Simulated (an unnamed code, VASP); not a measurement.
**KNbO2: VASP beside the unnamed code**

```
CELL_PARAMETERS angstrom
3.51508 0.00000 0.00000
-1.75754 3.04415 0.00000
0.00000 0.00000 6.91849
ATOMIC_POSITIONS crystal
K 0.66667 0.33333 0.85929
Nb 0.66667 0.33333 0.23904
O 0.33333 0.66667 0.91870
O 0.00000 0.00000 0.62061
```

Alike in both runs: task single point; functional PBE; k mesh 6 × 6 × 4; occupations gaussian, width 0.1 eV; collinear spin.

```csv
,VASP,unnamed code
version,VASP 6.6.1,unnamed code
potentials or method,"VASP PAW PBE potentials, release 64 (K_sv, Nb_sv, O), cutoff 520 eV","scalar-relativistic, plane waves, PAW"
valence electrons in the cell,34,34
```

```csv
,VASP,unnamed code,unnamed code less VASP
gap on the k mesh at the Fermi level (eV),none,none,-
pressure (GPa),1.0,2.2,+1.20
"traceless stress, the component that is largest in VASP (GPa)",-16.36,-13.30,+3.054
rms of the force components (eV/Å),2.432,2.260,-0.1728
net moment per atom (μB),0.02,0.06,+0.036
size of the moment on the site where the two differ most (μB),0.00,1.01,+1.010
```

Site moments also hang on the region over which each program counts them. Atom by atom the forces differ by 0.191 eV/Å (rms over components). A gap of «none» marks a metal or a gap that the smearing closes. The unnamed code's warnings: no starting moments.

How long it took:

- unnamed code: 10 s of wall time on 1 thread of an Intel Xeon 6975P-C (Granite Rapids), started by `dft run input.yaml --threads 1 --pin off --max-ram 2560MiB --backend cpu --events-out ev --progress --plain --runs-dir out`.

Each time is that of a single run on a host shared with other jobs, which can slow it. A time includes anything else that the run computed. The unnamed code was a development build.
